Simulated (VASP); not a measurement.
A run of VASP 6.6.1:

File POSCAR:

```
AlP
1.0
    2.7392243740      2.7392243740      0.0000000000
   -2.7392243740      2.7392243740      0.0000000000
    0.0000000000      2.7392243740      2.7392243740
Al P
1 1
Direct
    0.0000000000      0.0000000000      0.0000000000
    0.7500000000      0.2500000000      0.5000000000
```

File INCAR.step1:

```
SYSTEM = AlP
ALGO = Normal ; EDIFF = 1E-5
EDIFFG = -0.005 ; ENCUT = 550
GGA = PE ; GGA_COMPAT = .FALSE.
IBRION = 2 ; ISIF = 3
ISMEAR = 0 ; LASPH = .TRUE.
LCHARG = .FALSE. ; LREAL = .FALSE.
LWAVE = .TRUE. ; NELM = 120
NELMIN = 4 ; NSW = 100
PREC = Accurate ; SIGMA = 0.01
```

File INCAR.step2:

```
SYSTEM = AlP
ALGO = Normal ; EDIFF = 1E-7
EDIFFG = -0.002 ; ENCUT = 550
GGA_COMPAT = .FALSE. ; IBRION = 2
ISIF = 3 ; ISMEAR = 0
ISTART = 1 ; LASPH = .TRUE.
LCHARG = .FALSE. ; LMIXTAU = .TRUE.
LREAL = .FALSE. ; LWAVE = .FALSE.
METAGGA = R2SCAN ; NELM = 120
NELMIN = 4 ; NSW = 100
PREC = Accurate ; PSTRESS = 70.0
SIGMA = 0.01
```

File KPOINTS:

```
k-points
0
G
  8 8 8
  0 0 0
```

Potentials or basis: VASP PAW PBE potentials, release 64 (Al, P).

The run is started by

```bash
$ cat potpaw_PBE.64/Al/POTCAR potpaw_PBE.64/P/POTCAR > POTCAR
$ cp INCAR.step1 INCAR
$ mpirun -np 1 vasp_std > vasp.out
$ cp INCAR.step2 INCAR
$ mpirun -np 1 vasp_std > vasp.out
```

Hardware: 1 thread of Intel(R) Xeon(R) 6975P-C (Granite Rapids) (shared host).

**Question.** How long does it take, and how much memory?

**Answer.** Run time: 4.1 min on 1 thread of Intel(R) Xeon(R) 6975P-C (Granite Rapids), with other jobs on the host, peak memory 0.17 GiB. Counts: k points 29, ion steps 6.
